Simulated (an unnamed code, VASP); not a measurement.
## One calculation of BaTiO3, two programs

```xyz
5
Lattice="4.1230 0.0000 0.0000 0.0000 4.1230 0.0000 0.0000 0.0000 4.1230" Properties=species:S:1:pos:R:3 pbc="T T T"
Ba    2.0615    2.0615    2.0615
Ti    0.0000    0.0000    0.0000
O     2.0615    0.0000    0.0000
O     0.0000    2.0615    0.0000
O     0.0000    0.0000    2.0615
```

Alike in both runs: task single point; functional r2SCAN; k mesh 8 × 8 × 8; occupations gaussian, width 0.02 eV; no spin polarisation.

```csv
,VASP,unnamed code
version,VASP 6.6.1,unnamed code
potentials or method,"VASP PAW PBE potentials, release 64 (Ba_sv, Ti_sv, O)","scalar-relativistic, plane waves, PAW"
plane-wave cutoff (eV),520,500
valence electrons in the cell,40,40
```

```csv
,VASP,unnamed code,unnamed code less VASP
gap on the k mesh at the Fermi level (eV),1.92,1.93,+0.012
least direct gap on the mesh (eV),2.15,2.13,-0.020
pressure (GPa),-12.5,-13.9,-1.41
```

VASP's potentials were made for PBE, not for r2SCAN.

Spin-orbit coupling is off throughout.

Run times:

|  | VASP | unnamed code |
| --- | --- | --- |
| wall time | not given | 4.3 s |
| run on | 1 core | 1 thread |
| processor | Intel Xeon Platinum 8488C (Sapphire Rapids) | Intel Xeon 6975P-C (Granite Rapids) |
| launch command | `mpirun -np 1 vasp_std > vasp.out` | `dft run input.yaml --threads 1 --pin off --max-ram 2560MiB --backend cpu --events-out ev --progress --plain --runs-dir out` |

Each time is that of a single run on a shared host, so it is rough. A run may also have computed things that aren't shown. The unnamed code was a development build. These times show the scale of the cost.
